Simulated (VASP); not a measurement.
# Re (Im-3m) in VASP: notebook

Re is run at these levels: PBE; tasks: single point.

Program: VASP 6.6.1. These are calculated values, not measurements. Logs are shortened: lines on timing, memory, paths and dates and some standing lists are left out, and cuts for length are marked.

### 1 The cell of the first run

It takes space group Im-3m (No. 229, cubic). The conventional cell has a = 2.738 Å, b = 2.738 Å, c = 2.738 Å, α = 90.00°, β = 90.00°, γ = 90.00°. Within 3.1 Å of Re (site symmetry m-3m) lie 14 Re at 2.37 to 2.74 Å.

This isn't the form of Re at room conditions, which is hcp.

### 2 Single point, PBE (10.26 Å³/atom)

The input, INCAR:

```
ALGO = Normal
EDIFF = 1E-6
ENCUT = 600
GGA = PE
GGA_COMPAT = F
ISIF = 2
ISMEAR = -1
LASPH = T
LCHARG = F
LREAL = F
LWAVE = F
NBANDS = 10
NELM = 120
PREC = Accurate
SIGMA = 0.1
```

The input, KPOINTS:

```
k-points
0
Gamma
  17 17 17
```

The input, POSCAR:

```
Re
1.0
   -1.3689178507      1.3689178507      1.3689178507
    1.3689178507     -1.3689178507      1.3689178507
    1.3689178507      1.3689178507     -1.3689178507
Re
1
Direct
    0.0000000000      0.0000000000      0.0000000000
```

Potentials or basis: VASP PAW PBE potentials, release 64 (Re).

On the command line:

```console
> cat potpaw_PBE.64/Re/POTCAR > POTCAR
> mpirun -np 1 vasp_std > vasp.out
```

OUTCAR:

```text
EDIFF = 1E-6
   ENCUT = 600
   GGA = PE
   ISIF = 2
   ISMEAR = -1
   LASPH = T
   LREAL = F
   NELM = 120
   PREC = Accurate

 ion  position               nearest neighbor table
   1  0.000  0.000  0.000-

  LATTYP: Found a body centered cubic cell.
 ALAT       =     2.7378357014

  Lattice vectors:

 A1 = (  -1.3689178507,   1.3689178507,   1.3689178507)
 A2 = (   1.3689178507,  -1.3689178507,   1.3689178507)
 A3 = (   1.3689178507,   1.3689178507,  -1.3689178507)

Analysis of symmetry for initial positions (statically):
=====================================================================
 Subroutine PRICEL returns:
 Original cell was already a primitive cell.

 Routine SETGRP: Setting up the symmetry group for a
 body centered cubic supercell.

 Subroutine GETGRP returns: Found 48 space group operations
 (whereof 48 operations were pure point group operations)
 out of a pool of 48 trial point group operations.

The static configuration has the point symmetry O_h .

Analysis of symmetry for dynamics (positions and initial velocities):
=====================================================================
 Subroutine PRICEL returns:
 Original cell was already a primitive cell.

 Routine SETGRP: Setting up the symmetry group for a
 body centered cubic supercell.

 Subroutine GETGRP returns: Found 48 space group operations
 (whereof 48 operations were pure point group operations)
 out of a pool of 48 trial point group operations.

The dynamic configuration has the point symmetry O_h .

 Subroutine INISYM returns: Found 48 space group operations
 (whereof 48 operations are pure point group operations),
 and found     1 'primitive' translations

----------------------------------------------------------------------------------------

                                     Primitive cell

  volume of cell :      10.2611

  direct lattice vectors                    reciprocal lattice vectors
    -1.368917851  1.368917851  1.368917851     0.000000000  0.365252013  0.365252013
     1.368917851 -1.368917851  1.368917851     0.365252013  0.000000000  0.365252013
     1.368917851  1.368917851 -1.368917851     0.365252013  0.365252013  0.000000000

  length of vectors
     2.371035269  2.371035269  2.371035269     0.516544350  0.516544350  0.516544350

  position of ions in fractional coordinates (direct lattice)
     0.000000000  0.000000000  0.000000000

  ion indices of the primitive-cell ions
   primitive index   ion index
                 1           1

----------------------------------------------------------------------------------------

 KPOINTS: k-points

Automatic generation of k-mesh.
 Grid dimensions read from file:
 generate k-points for:   17   17   17

 Generating k-lattice:

  Cartesian coordinates                     Fractional coordinates (reciprocal lattice)
     0.000000000  0.021485413  0.021485413     0.058823529  0.000000000  0.000000000
     0.021485413  0.000000000  0.021485413     0.000000000  0.058823529  0.000000000
     0.021485413  0.021485413  0.000000000     0.000000000  0.000000000  0.058823529

  Length of vectors
     0.030384962  0.030384962  0.030384962

  Shift w.r.t. Gamma in fractional coordinates (k-lattice)
     0.000000000  0.000000000  0.000000000

 Subroutine IBZKPT returns following result:
 ===========================================

 Found    165 irreducible k-points:

 Following reciprocal coordinates:
            Coordinates               Weight
  0.000000  0.000000  0.000000      1.000000
  0.058824  0.000000  0.000000     12.000000
  0.117647  0.000000  0.000000     12.000000
  0.176471  0.000000  0.000000     12.000000
  0.235294  0.000000  0.000000     12.000000
  0.294118  0.000000  0.000000     12.000000
[... 16 lines left out ...]
  0.411765  0.117647  0.000000     48.000000
  0.176471  0.176471  0.000000     24.000000
 [... further k-points ...]
   k-points           NKPTS =    165   k-points in BZ     NKDIM =    165   number of bands    NBANDS=     10
   number of dos      NEDOS =    301   number of ions     NIONS =      1
   total plane-waves  NPLWV =   8000
   dimension x,y,z NGX =    20 NGY =   20 NGZ =   20
   dimension x,y,z NGXF=    40 NGYF=   40 NGZF=   40
   ions per type =               1
   NGX,Y,Z   is equivalent  to a cutoff of  14.02, 14.02, 14.02 a.u.
   NGXF,Y,Z  is equivalent  to a cutoff of  28.05, 28.05, 28.05 a.u.
 SYSTEM =  unknown system
   PREC   = accura    normal or accurate (medium, high low for compatibility)
   ISTART =      0    job   : 0-new  1-cont  2-samecut
   ICHARG =      2    charge: 1-file 2-atom 10-const
   ISPIN  =      1    spin polarized calculation?
   LNONCOLLINEAR =      F non collinear calculations
   LSORBIT =      F    spin-orbit coupling
   LASPH  =      T    aspherical Exc in radial PAW
   ENCUT  =  600.0 eV  44.10 Ry    6.64 a.u.   4.74  4.74  4.74*2*pi/ulx,y,z
   NELM   =    120;   NELMIN=  2; NELMDL= -5     # of ELM steps
   EDIFF  = 0.1E-05   stopping-criterion for ELM
   LREAL  =      F    real-space projection
   EDIFFG = 0.1E-04   stopping-criterion for IOM
   NSW    =      0    number of steps for IOM
   IBRION =     -1    ionic relax: 0-MD 1-quasi-New 2-CG
   NFREE  =      0    steps in history (QN), initial steepest desc. (CG)
   ISIF   =      2    stress and relaxation
   ISYM   =      2    0-nonsym 1-usesym 2-fastsym
   POTIM  = 0.5000    time-step for ionic-motion
   TEBEG  =    0.0;   TEEND  =   0.0 temperature during run
   PSTRESS=    0.0 pullay stress
   NELECT =       7.0000    total number of electrons
   NUPDOWN=      -1.0000    fix difference up-down
   EMIN   =  10.00;   EMAX   =-10.00  energy-range for DOS
   EFERMI =   0.00;   METHOD = LEGACY
   ISMEAR =    -1;   SIGMA  =   0.10  broadening in eV -4-tet -1-fermi 0-gaus
   EFERMI_NEDOS =   21; number of points for ismear=-14 and -15
   IALGO  =     38    algorithm
   IMIX   =      4    mixing-type and parameters
     AMIX     =   0.40;   BMIX     =  1.00
     AMIX_MAG =   1.60;   BMIX_MAG =  1.00
  volume/ion in A,a.u.               =      10.26        69.25
  Fermi-wavevector in a.u.,A,eV,Ry     =   1.441153  2.723385 28.258244  2.076922
  Thomas-Fermi vector in A             =   2.559817
   LORBIT       =      0    0 simple, 1 ext, 2 COOP (PROOUT), +10 PAW based schemes
   GGA     = PE    functional components
   LHFCALC =     F    Hartree Fock is set to
   AEXX    =    0.0000 exact exchange contribution
   IVDW    =     0    specifies the selected vdW correction
   LEPSILON=     F    determine dielectric tensor
   LRPA    =     F    only Hartree local field effects (RPA)
 non-spin polarized calculation
  energy-cutoff  :      600.00
  volume of cell :       10.26
 maximum number of plane-waves:       370
   NGX =  9   NGY =  9   NGZ =  9

 number of electron       7.0000000 magnetization

 Free energy of the ion-electron system (eV)
  ---------------------------------------------------
  ext. energy  EPLUGINS =         0.00000000
  ---------------------------------------------------
  free energy    TOTEN  =        -8.68056504 eV

  energy without entropy =       -8.66393846  energy(sigma->0) =       -8.67225175

 E-fermi :  14.3084     XC(G=0): -15.8063

 val. band max:       14.2931903458   @ k =  -0.4118  -0.4706   0.1765
 cond. band min:      14.3400132530   @ k =   0.2353   0.0000   0.0000
 fundamental gap:      0.0468229072
 Fermi energy:        14.3084401957

 k-point     1 :       0.0000    0.0000    0.0000
  band No.  band energies     occupation
      1       0.8662      2.00000
      2       9.9942      2.00000
      3       9.9942      2.00000
      4       9.9942      2.00000
      5      15.3108      0.00009
      6      15.3108      0.00009
      7      30.3405      0.00000
      8      30.3405      0.00000
      9      30.3405      0.00000
     10      48.5430      0.00000

 k-point     2 :       0.0588    0.0000    0.0000
  band No.  band energies     occupation
      1       1.1386      2.00000
      2       9.8224      2.00000
      3       9.9667      2.00000
      4      10.2676      2.00000
      5      15.0108      0.00178
      6      15.3097      0.00009
      7      30.5919      0.00000
      8      30.7770      0.00000
      9      31.1097      0.00000
     10      46.8851      0.00000

 k-point     3 :       0.1176    0.0000    0.0000
  band No.  band energies     occupation
      1       1.8938      2.00000
      2       9.3573      2.00000
      3       9.8423      2.00000
      4      11.0754      2.00000
      5      14.4377      0.43070
      6      15.3253      0.00008
      7      31.2516      0.00000
      8      32.0351      0.00000
      9      33.0819      0.00000
     10      43.9613      0.00000

 k-point     4 :       0.1765    0.0000    0.0000
  band No.  band energies     occupation
      1       2.9146      2.00000
      2       8.7156      2.00000
      3       9.6304      2.00000
      4      12.3811      2.00000
      5      14.1467      1.66887
      6      15.4022      0.00004
      7      31.9545      0.00000
      8      33.9934      0.00000
      9      35.4138      0.00000
     10      41.5596      0.00000

 k-point     5 :       0.2353    0.0000    0.0000
  band No.  band energies     occupation
      1       3.7529      2.00000
      2       8.0218      2.00000
      3       9.7238      2.00000
      4      14.1225      1.73042
      5      14.3400      0.84343
      6      15.5838      0.00001
      7      31.9209      0.00000
      8      36.4778      0.00000
      9      36.5181      0.00000
     10      40.7146      0.00000

 k-point     6 :       0.2941    0.0000    0.0000
  band No.  band energies     occupation
      1       3.9527      2.00000
      2       7.3743      2.00000
      3      10.6520      2.00000
      4      14.8753      0.00688
      5      15.8894      0.00000
      6      16.2045      0.00000
      7      30.7534      0.00000
      8      35.3906      0.00000
      9      39.4910      0.00000
     10      41.8631      0.00000
[... 183 lines left out ...]
 k-point    21 :       0.2941    0.1176   -0.0000
  band No.  band energies     occupation
      1       4.4250      2.00000
      2       7.0631      2.00000
      3      10.8709      2.00000
      4      14.7854      0.01682
      5      16.9656      0.00000
      6      19.9521      0.00000
      7      29.9513      0.00000
      8      33.7415      0.00000
      9      40.2262      0.00000
     10      40.3538      0.00000

 k-point    22 :       0.3529    0.1176    0.0000
  band No.  band energies     occupation
      1       4.0563      2.00000
      2       6.7516      2.00000
      3      12.2680      2.00000
      4      15.3099      0.00009
      5      17.4321      0.00000
      6      22.0754      0.00000
      7      28.9425      0.00000
      8      31.8668      0.00000
      9      38.3059      0.00000
     10      42.7002      0.00000

 k-point    23 :       0.4118    0.1176    0.0000
  band No.  band energies     occupation
      1       3.8325      2.00000
      2       6.5937      2.00000
      3      13.2491      1.99995
      4      15.2834      0.00012
      5      18.0462      0.00000
      6      23.4707      0.00000
      7      28.3934      0.00000
      8      30.5128      0.00000
      9      37.3700      0.00000
     10      42.3867      0.00000

 k-point    24 :       0.1765    0.1765    0.0000
  band No.  band energies     occupation
      1       5.1049      2.00000
      2       7.8119      2.00000
      3       8.6741      2.00000
      4      13.7479      1.99267
      5      16.7465      0.00000
      6      17.6451      0.00000
      7      32.2829      0.00000
      8      34.4612      0.00000
      9      38.1847      0.00000
     10      41.7971      0.00000

 [... further k-points ...]

------------------------ aborting loop because EDIFF is reached ----------------------------------------

  FORCE on cell =-STRESS in cart. coord.  units (eV):
  Direction    XX          YY          ZZ          XY          YZ          ZX
  --------------------------------------------------------------------------------------
  -------------------------------------------------------------------------------------
  Total       20.6734307     20.6734307     20.6734307     -0.0000000     -0.0000000      0.0000000
  in kB     3227.9811045   3227.9811045   3227.9811045     -0.0000000     -0.0000000      0.0000000
  external PRESSURE =    3227.9811045 kB  Pullay stress =       0.0000000 kB

 VOLUME and BASIS-vectors are now :
 -----------------------------------------------------------------------------
  energy-cutoff  :      600.00
  volume of cell :       10.26
      direct lattice vectors                 reciprocal lattice vectors
    -1.368917851  1.368917851  1.368917851     0.000000000  0.365252013  0.365252013
     1.368917851 -1.368917851  1.368917851     0.365252013  0.000000000  0.365252013
     1.368917851  1.368917851 -1.368917851     0.365252013  0.365252013  0.000000000

 POSITION                                       TOTAL-FORCE (eV/Angst)
 -----------------------------------------------------------------------------------
      0.00000      0.00000      0.00000         0.000000      0.000000      0.000000
 -----------------------------------------------------------------------------------
    total drift:                                0.000000      0.000000     -0.000000

  FREE ENERGIE OF THE ION-ELECTRON SYSTEM (eV)
  ---------------------------------------------------
  free  energy   TOTEN  =        -8.6805650413 eV

  energy  without entropy=       -8.6639384587  energy(sigma->0) =       -8.67225175
```

It took 14 s on 1 thread of Intel Xeon 8481C, shared host; peak memory 0.14 GiB.

What came out:

* Free energy: -8.6806 eV
* Pressure: 322.8 GPa
* Band gap on the k mesh: zero (an odd number of electrons rules out a gap without spin polarisation)

Caveat: the cell stands under pressure; spin-orbit coupling is left out, which moves the levels of the heavy elements.

[end of part 1 of 2]

The gap in the log of VASP goes by the Fermi energy; the results here count the filled bands.